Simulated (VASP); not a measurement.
# Os (Fd-3m) in VASP: further runs

The runs below take Os through single point, relaxation of cell and atoms, with LDA.

Everything below comes from runs of VASP 6.6.1. Logs are shortened: lines on timing, memory, paths and dates and some standing lists are left out, and cuts for length are marked.

### 1 The cell of the first run

Symmetry: Fd-3m, No. 227, cubic system. Conventional cell: a = 5.288 Å, b = 5.288 Å, c = 5.288 Å, α = 90.00°, β = 90.00°, γ = 90.00°. Within 3.0 Å of Os (site symmetry -43m) lie 4 Os at 2.29 Å.

This isn't the form of Os at room conditions, which is hcp.

### 2 Single point, LDA

INCAR

```
SYSTEM = Os
  ALGO = Normal
  EDIFF = 1E-6
  ENCUT = 520
  GGA = CA
  ISIF = 2
  ISMEAR = 0
  LASPH = .TRUE.
  LCHARG = .TRUE.
  LELF = .TRUE.
  LREAL = .FALSE.
  LVHAR = .TRUE.
  LWAVE = .FALSE.
  NBANDS = 15
  NELM = 80
  PREC = Accurate
  SIGMA = 0.05
```

KPOINTS

```
k-points
0
G
  15 15 15
  0 0 0
```

POSCAR

```
Os
1.0
    0.0000000000      2.6442447919      2.6442447919
    2.6442447919      0.0000000000      2.6442447919
    2.6442447919      2.6442447919      0.0000000000
Os
2
Direct
    0.0000000000      0.0000000000      0.0000000000
    0.2500000000      0.2500000000      0.2500000000
```

Potentials or basis: VASP PAW LDA potentials, release 64 (Os).

Command:

```console
$ cat potpaw_LDA.64/Os/POTCAR > POTCAR
$ mpirun -np 1 vasp_std > vasp.out
```

OUTCAR:

```text
SYSTEM = Os
   EDIFF = 1E-6
   ENCUT = 520
   GGA = CA
   ISIF = 2
   ISMEAR = 0
   LASPH = .TRUE.
   LREAL = .FALSE.
   NELM = 80
   PREC = Accurate

 ion  position               nearest neighbor table
   1  0.000  0.000  0.000-   2 2.29   2 2.29   2 2.29   2 2.29
   2  0.250  0.250  0.250-   1 2.29   1 2.29   1 2.29   1 2.29

  LATTYP: Found a face centered cubic cell.
 ALAT       =     5.2884895838

  Lattice vectors:

 A1 = (   0.0000000000,   2.6442447919,   2.6442447919)
 A2 = (   2.6442447919,   0.0000000000,   2.6442447919)
 A3 = (   2.6442447919,   2.6442447919,   0.0000000000)

Analysis of symmetry for initial positions (statically):
=====================================================================
 Subroutine PRICEL returns:
 Original cell was already a primitive cell.

 Routine SETGRP: Setting up the symmetry group for a
 face centered cubic supercell.

 Subroutine GETGRP returns: Found 48 space group operations
 (whereof 24 operations were pure point group operations)
 out of a pool of 48 trial point group operations.

The static configuration has the point symmetry T_d .
 The point group associated with its full space group is O_h .

Analysis of symmetry for dynamics (positions and initial velocities):
=====================================================================
 Subroutine PRICEL returns:
 Original cell was already a primitive cell.

 Routine SETGRP: Setting up the symmetry group for a
 face centered cubic supercell.

 Subroutine GETGRP returns: Found 48 space group operations
 (whereof 24 operations were pure point group operations)
 out of a pool of 48 trial point group operations.

The dynamic configuration has the point symmetry T_d .
 The point group associated with its full space group is O_h .

 Subroutine INISYM returns: Found 48 space group operations
 (whereof 24 operations are pure point group operations),
 and found     1 'primitive' translations

----------------------------------------------------------------------------------------

                                     Primitive cell

  volume of cell :      36.9773

  direct lattice vectors                    reciprocal lattice vectors
     0.000000000  2.644244792  2.644244792    -0.189089906  0.189089906  0.189089906
     2.644244792  0.000000000  2.644244792     0.189089906 -0.189089906  0.189089906
     2.644244792  2.644244792  0.000000000     0.189089906  0.189089906 -0.189089906

  length of vectors
     3.739526847  3.739526847  3.739526847     0.327513325  0.327513325  0.327513325

  position of ions in fractional coordinates (direct lattice)
     0.000000000  0.000000000  0.000000000
[... 91 lines left out ...]
   EMIN   =  10.00;   EMAX   =-10.00  energy-range for DOS
   EFERMI =   0.00;   METHOD = LEGACY
   ISMEAR =     0;   SIGMA  =   0.05  broadening in eV -4-tet -1-fermi 0-gaus
   EFERMI_NEDOS =   21; number of points for ismear=-14 and -15
   IALGO  =     38    algorithm
   IMIX   =      4    mixing-type and parameters
     AMIX     =   0.40;   BMIX     =  1.00
     AMIX_MAG =   1.60;   BMIX_MAG =  1.00
  volume/ion in A,a.u.               =      18.49       124.77
  Fermi-wavevector in a.u.,A,eV,Ry     =   1.238235  2.339925 20.860814  1.533227
  Thomas-Fermi vector in A             =   2.372769
   LORBIT       =      0    0 simple, 1 ext, 2 COOP (PROOUT), +10 PAW based schemes
   GGA     = CA    functional components
   LHFCALC =     F    Hartree Fock is set to
   AEXX    =    0.0000 exact exchange contribution
   IVDW    =     0    specifies the selected vdW correction
   LEPSILON=     F    determine dielectric tensor
   LRPA    =     F    only Hartree local field effects (RPA)
 non-spin polarized calculation
 Gauss-broadening in eV      SIGMA  =   0.05
  energy-cutoff  :      520.00
  volume of cell :       36.98
 maximum number of plane-waves:      1018
   NGX = 13   NGY = 13   NGZ = 13

 number of electron      16.0000000 magnetization

 Free energy of the ion-electron system (eV)
  ---------------------------------------------------
  ext. energy  EPLUGINS =         0.00000000
  ---------------------------------------------------
  free energy    TOTEN  =       -22.12322264 eV

  energy without entropy =      -22.12115142  energy(sigma->0) =      -22.12218703

 E-fermi :   5.8753     XC(G=0): -12.1960

 val. band max:        5.8708641132   @ k =  -0.4000   0.0667   0.0000
 cond. band min:       5.8810265768   @ k =   0.3333   0.1333   0.0667
 fundamental gap:      0.0101624636
 Fermi energy:         5.8753170487

 k-point     1 :       0.0000    0.0000    0.0000
  band No.  band energies     occupation
      1      -2.5737      2.00000
      2       0.7840      2.00000
      3       0.7840      2.00000
      4       1.7840      2.00000
      5       1.7840      2.00000
      6       1.7840      2.00000
      7       5.2199      2.00000
      8       5.2199      2.00000
      9       5.2199      2.00000
     10       9.0861      0.00000
     11       9.0861      0.00000
     12      17.5713      0.00000
     13      18.1804      0.00000
     14      19.1245      0.00000
[... 401 lines left out ...]
      2       0.1149      2.00000
      3       1.1351      2.00000
      4       1.7208      2.00000
      5       1.8091      2.00000
      6       2.6621      2.00000
      7       3.7927      2.00000
      8       5.4522      2.00000
      9       5.5420      2.00000
     10       8.3312      0.00000
     11       9.3840      0.00000
     12      16.3046      0.00000
     13      17.0176      0.00000
     14      17.5205      0.00000
     15      18.7766      0.00000

 [... further k-points ...]

------------------------ aborting loop because EDIFF is reached ----------------------------------------

  FORCE on cell =-STRESS in cart. coord.  units (eV):
  Direction    XX          YY          ZZ          XY          YZ          ZX
  --------------------------------------------------------------------------------------
  -------------------------------------------------------------------------------------
  Total        6.3042617      6.3042617      6.3042617     -0.0000000     -0.0000000      0.0000000
  in kB      273.1554361    273.1554361    273.1554361     -0.0000000     -0.0000000      0.0000000
  external PRESSURE =     273.1554361 kB  Pullay stress =       0.0000000 kB

 VOLUME and BASIS-vectors are now :
 -----------------------------------------------------------------------------
  energy-cutoff  :      520.00
  volume of cell :       36.98
      direct lattice vectors                 reciprocal lattice vectors
     0.000000000  2.644244792  2.644244792    -0.189089906  0.189089906  0.189089906
     2.644244792  0.000000000  2.644244792     0.189089906 -0.189089906  0.189089906
     2.644244792  2.644244792  0.000000000     0.189089906  0.189089906 -0.189089906

 POSITION                                       TOTAL-FORCE (eV/Angst)
 -----------------------------------------------------------------------------------
      0.00000      0.00000      0.00000        -0.000000     -0.000000      0.000000
      1.32212      1.32212      1.32212         0.000000      0.000000     -0.000000
 -----------------------------------------------------------------------------------
    total drift:                                0.000000      0.000000      0.000000

  FREE ENERGIE OF THE ION-ELECTRON SYSTEM (eV)
  ---------------------------------------------------
  free  energy   TOTEN  =       -22.1232226445 eV

  energy  without entropy=      -22.1211514205  energy(sigma->0) =      -22.12218703
```

OSZICAR:

```text
N       E                     dE             d eps       ncg     rms          rms(c)
DAV:   1     0.944642960551E+02    0.94464E+02   -0.72733E+03  3672   0.970E+02
DAV:   2    -0.177959122084E+02   -0.11226E+03   -0.95762E+02  3880   0.304E+02
DAV:   3    -0.229323606826E+02   -0.51364E+01   -0.49590E+01  4531   0.579E+01
DAV:   4    -0.229725009939E+02   -0.40140E-01   -0.40078E-01  4062   0.524E+00
DAV:   5    -0.229726826444E+02   -0.18165E-03   -0.18164E-03  4517   0.356E-01    0.256E+01
DAV:   6    -0.223553444062E+02    0.61734E+00   -0.38769E-01  4230   0.494E+00    0.132E+01
DAV:   7    -0.221330605413E+02    0.22228E+00   -0.24834E-01  4181   0.373E+00    0.157E+00
DAV:   8    -0.221231855413E+02    0.98750E-02   -0.17552E-02  3810   0.103E+00    0.117E-01
DAV:   9    -0.221232148502E+02   -0.29309E-04   -0.36840E-04  4069   0.146E-01    0.461E-02
DAV:  10    -0.221232222195E+02   -0.73693E-05   -0.10147E-05  4286   0.324E-02    0.499E-03
DAV:  11    -0.221232226445E+02   -0.42508E-06   -0.67235E-07  2665   0.486E-03
   1 F= -.22123223E+02 E0= -.22122187E+02  d E =-.207122E-02
```

stdout:

```text
POSCAR found type information on POSCAR Os
 POSCAR found :  1 types and       2 ions
 scaLAPACK will be used
 LDA part: xc-table for (Slater(with rela. corr.)+CA(PZ))
 , standard interpolation
 POSCAR, INCAR and KPOINTS ok, starting setup
 FFT: planning ... GRIDC
 FFT: planning ... GRID_SOFT
 FFT: planning ... GRID
 WAVECAR not read
 entering main loop
```

Run time: 49 s. Hardware: 1 thread of Intel Xeon Platinum 8259CL at 2.50GHz (Skylake/Cascade Lake), shared host; peak memory 0.18 GiB.

What came out:

| Property | Result |
| --- | --- |
| Free energy | -22.1232 eV |
| Pressure | 27.3 GPa |
| Band gap on the k mesh | zero (bands 8 and 9 overlap by 1.25 eV) |

Caveat: the cell stands under pressure; spin-orbit coupling is left out, which moves the levels of the heavy elements.

### 3 Single point, LDA

This run uses another cell than the first one, of 19.04 Å³/atom.

INCAR

```
SYSTEM = Os
PREC = Accurate
ENCUT = 520
EDIFF = 1E-6
ISMEAR = 0
SIGMA = 0.05
LREAL = .False.
LASPH = .True.
NELM = 100
ALGO = Normal
ISIF = 2
LWAVE = .False.
LCHARG = .True.
GGA = CA
LELF = .True.
LVHAR = .True.
NBANDS = 15
```

KPOINTS

```
Automatic mesh
0
Gamma
  15 15 15
  0 0 0
```

POSCAR

```
Os
1.0
    0.0000000000      2.6703325917      2.6703325917
    2.6703325917      0.0000000000      2.6703325917
    2.6703325917      2.6703325917      0.0000000000
Os
2
Direct
    0.0000000000      0.0000000000      0.0000000000
    0.2500000000      0.2500000000      0.2500000000
```

Potentials or basis: VASP PAW LDA potentials, release 64 (Os).

Command:

```console
$ cat potpaw_LDA.64/Os/POTCAR > POTCAR
$ mpirun -np 1 vasp_std > vasp.out
```

Wall time 46 s (1 thread of Intel Xeon Platinum 8259CL at 2.50GHz (Skylake/Cascade Lake), shared host); peak memory 0.18 GiB.

Results (log left out):

```
Free energy            : -22.2790 eV
Pressure               : 17.8 GPa
Band gap on the k mesh : zero (bands 8 and 9 overlap by 1.22 eV)
```

Levels at points of the mesh, in eV from the Fermi level:
```csv
k point,band 6,band 7,band 8,band 9,band 10,band 11
"(0.00, 0.00, 0.00)",-3.98,-0.64,-0.64,-0.64,3.06,3.06
```

Caveat: the cell stands under pressure; spin-orbit coupling is left out, which moves the levels of the heavy elements.

(Part 1 of 3 ends here.)
